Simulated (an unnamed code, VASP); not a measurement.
Mo4HS8: VASP beside the unnamed code

```
S Mo H
1.0
     6.30912    0.00000    0.00000
    -3.15456    5.46386    0.00000
     0.00000    0.00000   23.43547
S Mo H
8 4 1
Direct
  0.33392 0.16608 0.42768
  0.33392 0.66784 0.42768
  0.83216 0.16608 0.42768
  0.83333 0.66667 0.42348
  0.34090 0.15910 0.56066
  0.34090 0.68179 0.56066
  0.81821 0.15910 0.56066
  0.83333 0.66667 0.56355
  0.16667 0.33333 0.49463
  0.15212 0.82606 0.49375
  0.67394 0.34788 0.49375
  0.67394 0.82606 0.49375
  0.16667 0.33333 0.56853
```

Alike in both runs: functional PBE; dispersion D3(BJ); k mesh 6 × 6 × 1; occupations gaussian, width 0.05 eV; collinear spin.

The unnamed code relaxed the structure, and its values are those at the end. VASP's run is a single point on that final structure, the one shown.

```csv
,VASP,unnamed code
version,VASP 6.6.1,unnamed code
potentials or method,"VASP PAW PBE potentials, release 64 (S, Mo_sv, H)","scalar-relativistic, plane waves, PAW"
plane-wave cutoff (eV),520,600
valence electrons in the cell,105,105
```

The unnamed code gave:

```
gap on the k mesh at the Fermi level (eV) : none
rms of the force components (eV/Å)        : 0.010
net moment per atom (μB)                  : 0.00
```

What did VASP give for the same quantities?

gap on the k mesh at the Fermi level (eV): none; rms of the force components (eV/Å): 0.013; net moment per atom (μB): 0.00.

A gap of «none» marks a metal or a gap that the smearing closes. The unnamed code's warnings: seeded moment not kept.

Cost of the runs:

|  | VASP | unnamed code |
| --- | --- | --- |
| wall time | not given | 241 s |
| run on | 4 cores (one MPI rank each) | 4 threads |
| processor | Intel Xeon Platinum 8375C (Ice Lake) | Arm Neoverse V2 |
| launch command | `mpirun -np 4 vasp_std > vasp.out` | `dft run input.yaml --threads 4 --pin off --max-ram 8847MiB --backend cpu --events-out ev --progress --plain --runs-dir out` |

Each run was timed once on a shared host, so it is rough. The unnamed code's time covers its whole relaxation, of 7 steps. The unnamed code was a development build. These times show the scale of the cost.
